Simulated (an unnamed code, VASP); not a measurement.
Two plane-wave programs on BeH2

```
CELL_PARAMETERS angstrom
2.45657 0.00000 0.00000
-1.22829 2.12745 0.00000
0.00000 0.00000 2.97796
ATOMIC_POSITIONS crystal
Be 0.00000 0.00000 0.90735
H 0.33333 0.66667 0.22250
H 0.66667 0.33333 0.22250
```

Alike in both runs: functional PBE; k mesh 6 × 6 × 4; occupations gaussian, width 0.15 eV; no spin polarisation.

The unnamed code relaxed the structure, and its values are those at the end. VASP's run is a single point on that final structure, the one shown.

```csv
,VASP,unnamed code
version,VASP 6.6.1,unnamed code
potentials or method,"VASP PAW PBE potentials, release 64 (Be, H), cutoff 600 eV","scalar-relativistic, plane waves, PAW"
valence electrons in the cell,4,4
```

```csv
,VASP,unnamed code,unnamed code less VASP
gap on the k mesh at the Fermi level (eV),none,none,-
pressure (GPa),0.0,0.0,-0.03
rms of the force components (eV/Å),0.023,0.021,-0.0023
```

A gap of «none» marks a metal or a gap that the smearing closes. The functional is the same, so the differences come from potentials, cutoffs and numerics.

The k mesh is coarse, so the values compare programs but aren't converged.

Time and hardware:

|  | unnamed code | VASP |
| --- | --- | --- |
| wall time | 2.2 s | not given |
| run on | 1 thread | 1 core |
| processor | Intel Xeon 6975P-C (Granite Rapids) | Intel Xeon 8259CL |
| launch command | `dft run input.yaml --threads 1 --pin off --max-ram 2560MiB --backend cpu --events-out ev --progress --plain --runs-dir out` | `mpirun -np 1 vasp_std > vasp.out` |

Each time is that of a single run on a shared host, so it is rough. The unnamed code's time covers its whole relaxation, of 7 steps. The unnamed code was a development build. These times show the scale of the cost.
